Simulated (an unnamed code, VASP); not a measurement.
Two plane-wave programs on InAs

```xyz
2
Lattice="4.7312 0.0000 0.0000 -2.3656 4.0974 0.0000 0.0000 0.0000 2.9109" Properties=species:S:1:pos:R:3 pbc="T T T"
In    0.0000    0.0000    0.0000
As    2.3656    1.3658    0.0000
```

Alike in both runs: task relaxation of cell and atoms; functional HF; k mesh 4 × 4 × 5; occupations fermi-dirac, width 0.05 eV; no spin polarisation.

```csv
,VASP,unnamed code
version,VASP 6.6.1,unnamed code
potentials or method,"VASP PAW PBE potentials, release 64 (In_d, As)",unnamed-code PAW
plane-wave cutoff (eV),600,420
valence electrons in the cell,18,28
```

|  | VASP | unnamed code | unnamed code less VASP |
| --- | --- | --- | --- |
| gap on the k mesh at the Fermi level, each at its own relaxed structure (eV) | none | none | - |
| relaxed volume (Å³/atom) | 29.77 | 30.29 | +0.521 |
| relaxed length of the cell vector where the two differ most in proportion (Å) | 4.839 | 4.873 | +0.0343 |

VASP's potentials were made for PBE, not for HF. A gap of «none» marks a metal or a gap that the smearing closes. VASP's potentials hold 18 valence electrons a cell and the unnamed code's 28, so a difference there can come from the potentials and not from the codes.

The k mesh is coarse, so the values compare programs but aren't converged. Noted on the unnamed code's run: the plane-wave basis is chosen anew once the cell has moved, so the energies of steps on either side of that aren't comparable.

Run times:

- unnamed code: 41 s of wall time on 1 NVIDIA H100 GPU, with 2 threads of an AMD EPYC 7R13 (Zen 3).

Each time is that of a single run on a host shared with other jobs, which can slow it. The unnamed code's time covers its whole relaxation, of 5 steps. The unnamed code was a development build. These times show the scale of the cost.
